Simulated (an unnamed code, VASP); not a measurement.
## Two plane-wave programs on In3Se

```xyz
8
Lattice="4.7904 0.0000 0.0000 0.0000 4.7904 0.0000 0.0000 0.0000 9.5809" Properties=species:S:1:pos:R:3 pbc="T T T"
In    0.0000    2.3952    2.3952
In    0.0000    2.3952    7.1857
In    2.3952    0.0000    2.3952
In    2.3952    0.0000    7.1857
In    2.3952    2.3952    0.0000
In    2.3952    2.3952    4.7904
Se    0.0000    0.0000    4.7904
Se    0.0000    0.0000    0.0000
```

Alike in both runs: task single point; functional PBE; k mesh 10 × 10 × 6; occupations gaussian, width 0.15 eV; no spin polarisation.

|  | VASP | unnamed code |
| --- | --- | --- |
| version | VASP 6.6.1 | unnamed code |
| potentials or method | VASP PAW PBE potentials, release 64 (In_d, Se) | scalar-relativistic, plane waves, PAW |
| plane-wave cutoff (eV) | 520 | 420 |
| valence electrons in the cell | 90 | 110 |

```csv
,VASP,unnamed code,unnamed code less VASP
gap on the k mesh at the Fermi level (eV),none,none,-
pressure (GPa),-0.1,0.0,+0.01
```

A gap of «none» marks a metal or a gap that the smearing closes. VASP's potentials hold 90 valence electrons a cell and the unnamed code's 110, so a difference there can come from the potentials and not from the codes.

Run times:

|  | VASP | unnamed code |
| --- | --- | --- |
| wall time | not given | 30 s |
| run on | 1 core | 2 threads |
| processor | AMD EPYC 9R45 (Zen 5) | Arm Neoverse V2 |
| launch command | `mpirun -np 1 vasp_std > vasp.out` | `dft run input.yaml --threads 2 --pin off --max-ram 5120MiB --backend cpu --events-out ev --progress --plain --runs-dir out` |

Each run was timed once on a shared host, so it is rough. A time includes anything else that the run computed. The unnamed code was a development build. These times show the scale of the cost.
